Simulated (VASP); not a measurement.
A run of VASP 6.6.1 is set up as follows.

INCAR

```
SYSTEM = Al16GeN15
PREC     = Accurate       ! precision mode
ENCUT    = 520            ! plane-wave cutoff, eV
EDIFF    = 1E-8           ! SCF threshold, eV
ISMEAR   = -1             ! smearing method
SIGMA    = 0.01           ! smearing width, eV
LREAL    = Auto         
LASPH    = .True.         ! aspherical terms in the spheres
NELM     = 150            ! most SCF steps
ALGO     = Normal         ! electronic algorithm
ISIF     = 2              ! what is computed and relaxed
LWAVE    = .False.        ! write WAVECAR
LCHARG   = .False.        ! write CHGCAR
ISPIN    = 2              ! spin polarisation
MAGMOM   = 0 0 0 0 0 0.02 0 0 0 0.02 0 0 0 0.01 0 0 0.11 0 0 0 0.06 0.01 0 0.01 0.06 0.01 0 0.01 0.02 0 0 0.18 ! initial moments
LORBIT   = 11             ! projections on sites
NUPDOWN  = 1.0            ! fixed moment
GGA      = PE             ! functional
LEFG     = .True.       
NBANDS   = 94             ! bands
KPAR     = 2
```

The input KPOINTS:

```
Automatic mesh
0
Gamma
  2 2 2
  0.5 0.5 0.5
```

POSCAR

```
Al16GeN15
1.0
    6.2595139128      0.0000000578      0.0000000000
   -3.1297570064      5.4208980350      0.0000000000
    0.0000000000      0.0000000000     10.0348065929
Al N Ge
16 15 1
Direct
    0.3365974969      0.1641300680      0.2508872211
    0.1654214354      0.3351039628      0.4996379740
    0.3300501695      0.1704077432      0.7566114145
    0.1671075624      0.3329065836      1.0076988138
    0.3377561039      0.6707872859      0.2510672104
    0.1976745382      0.8596131266      0.5157978162
    0.3295551795      0.6598556623      0.7563798557
    0.1767633944      0.8373221349      0.9924227165
    0.8298035288      0.1629139375      0.2509801195
    0.6415500797      0.3033968960      0.5156702751
    0.8403897577      0.1706854962      0.7564860025
    0.6628289466      0.3235369761      0.9924838078
    0.8387342819      0.6620282557      0.1982992076
    0.6486042192      0.8519611228      0.5208869146
    0.8337435705      0.6667873591      0.7483720423
    0.6638208464      0.8362304949      0.9943100494
    0.3305795285      0.1705659367      0.4410899601
    0.1687351764      0.3319418493      0.1963459980
    0.3291880173      0.1709876124      0.9407716558
    0.1675620216      0.3323121789      0.6897602151
    0.3317729273      0.6746934330      0.4438784968
    0.1855237155      0.8385580052      0.1767993643
    0.3297908521      0.6596088213      0.9407371748
    0.1761770902      0.8369102707      0.7024272392
    0.8257793510      0.1684882409      0.4437520351
    0.6621257815      0.3154032747      0.1768674652
    0.8402059283      0.1701574900      0.9408742846
    0.6636194745      0.3241888841      0.7024194396
    0.6653190574      0.8352986270      0.1810346160
    0.8330607386      0.6671099556      0.9428432072
    0.6640334863      0.8361281826      0.7043379302
    0.8317062490      0.6696643654      0.4199801895
```

Potentials or basis: VASP PAW PBE potentials, release 64 (Al, N, Ge_d).

Run with:

```sh
$ cat potpaw_PBE.64/Al/POTCAR potpaw_PBE.64/N/POTCAR potpaw_PBE.64/Ge_d/POTCAR > POTCAR
$ mpirun -np 2 vasp_std > vasp.out
```

Task: What does it give for the largest force?

Result: 0.533 eV/Å.

Task: Estimate the pressure.

Result: 11.0 GPa.

Electric field gradients, principal values (V/Å²):
| atom | least | middle | greatest (by size) |
| --- | --- | --- | --- |
| 1 Al | 3.393 | 5.086 | -8.479 |
| 2 Al | 1.499 | 5.160 | -6.659 |
| 3 Al | -0.518 | -6.720 | 7.238 |
| 4 Al | 0.174 | 2.867 | -3.041 |
| 5 Al | -0.338 | -5.735 | 6.073 |
| 6 Al | -2.419 | -6.626 | 9.045 |
| 7 Al | -0.241 | -4.844 | 5.085 |
| 8 Al | -1.133 | -7.909 | 9.042 |
| 9 Al | -0.349 | -5.703 | 6.052 |
| 10 Al | -2.511 | -6.526 | 9.037 |
| 11 Al | -0.391 | -4.893 | 5.284 |
| 12 Al | -1.149 | -7.825 | 8.974 |
| 13 Al | -5.997 | -7.069 | 13.065 |
| 14 Al | 4.267 | 7.484 | -11.751 |
| 15 Al | -5.413 | -9.879 | 15.292 |
| 16 Al | 0.816 | 3.440 | -4.255 |
| 17 N | 3.436 | 16.556 | -19.993 |
| 18 N | 0.531 | 1.211 | -1.742 |
| 19 N | 2.113 | 6.701 | -8.814 |
| 20 N | 1.205 | 1.886 | -3.091 |
| 21 N | -1.243 | -13.334 | 14.577 |
| 22 N | 5.093 | 16.144 | -21.237 |
| 23 N | 1.924 | 7.143 | -9.067 |
| 24 N | 1.432 | 10.255 | -11.687 |
| 25 N | -1.209 | -13.365 | 14.574 |
| 26 N | 5.162 | 16.021 | -21.183 |
| 27 N | 1.835 | 7.199 | -9.034 |
| 28 N | 1.383 | 10.187 | -11.570 |
| 29 N | 3.562 | 13.311 | -16.873 |
| 30 N | -3.194 | -5.035 | 8.230 |
| 31 N | 4.569 | 8.478 | -13.047 |
| 32 Ge | -25.441 | -113.340 | 138.781 |

Caveat: the k points lie up to 0.58 Å⁻¹ apart; without QUAD_EFG the Cq values of the log hold for a quadrupole moment of 1 mb, not for the nuclei; the total moment is fixed, so each spin has its own Fermi level and the state may be an excited one.

The VASP run behind this (32 atoms in its input) took 11 min of wall time on 2 MPI ranks of Intel Xeon 6975P-C (Granite Rapids). The host was shared with other jobs, which can slow a run.
